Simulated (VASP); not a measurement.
Write the native input for VASP 6.6.1 that does the following.

```yaml
Task: relaxation of cell and atoms
Functional: PBE
Potentials_or_basis: VASP PAW PBE potentials, release 64 (Br)
Cutoff: 600 eV
k_mesh: 10 × 10 × 10
Occupations: gaussian, width 0.01 eV
Spin: no spin polarisation
Dipole_correction: no
Further_INCAR_settings: ALGO = Normal; EDIFF = 1e-06; IBRION = 2; EDIFFG = -0.01; NSW = 100; ISIF = 3
```

The structure of Br lies in POSCAR:

```
Br
1.0
    0.0000000000      4.2510010227      4.8212561539
    2.1581062209      0.0000000000      4.8212561539
    2.1581062209      4.2510010227      0.0000000000
Br
2
Direct
    0.1220032978      0.1220032978      0.8779967022
    0.8779967022      0.8779967022      0.1220032978
```

One way to write it, as run:

INCAR

```
  PREC = Accurate
  ENCUT = 600
  EDIFF = 1E-6
  ISMEAR = 0
  SIGMA = 0.01
  LREAL = F
  LASPH = T
  NELM = 100
  ALGO = Normal
  ISIF = 3
  LWAVE = F
  LCHARG = F
  GGA = PE
  IBRION = 2
  NSW = 100
  EDIFFG = -0.01
```

KPOINTS

```
regular mesh
0
Gamma
  10 10 10
```

Potentials or basis: VASP PAW PBE potentials, release 64 (Br).

Run with:

```console
$ cat potpaw_PBE.64/Br/POTCAR > POTCAR
$ mpirun -np 1 vasp_std > vasp.out
```

Results of the run:

```json
{
 "Relaxed volume": "44.26 Å³/atom",
 "Relaxed cell": "a = 6.430 Å, b = 5.284 Å, c = 4.768 Å, α = 79.35°, β = 53.87°, γ = 46.78°",
 "Space group after relaxing (to 0.1 Å)": "Fmmm (No. 69)",
 "Energy gained by relaxing": "0.0 meV/atom",
 "Ionic steps": "3",
 "Pressure after relaxing": "0.0 GPa",
 "Largest force after relaxing": "0.008 eV/Å",
 "Band gap on the k mesh": "0.28 eV"
}
```

Caveat: this functional lacks dispersion, which holds the molecules together, so the pressure and a relaxed volume are unreliable.

It took 8.5 min on 1 thread of Intel(R) Xeon(R) Platinum 8375C CPU @ 2.90GHz (Ice Lake) (shared host), peak memory 0.43 GiB.
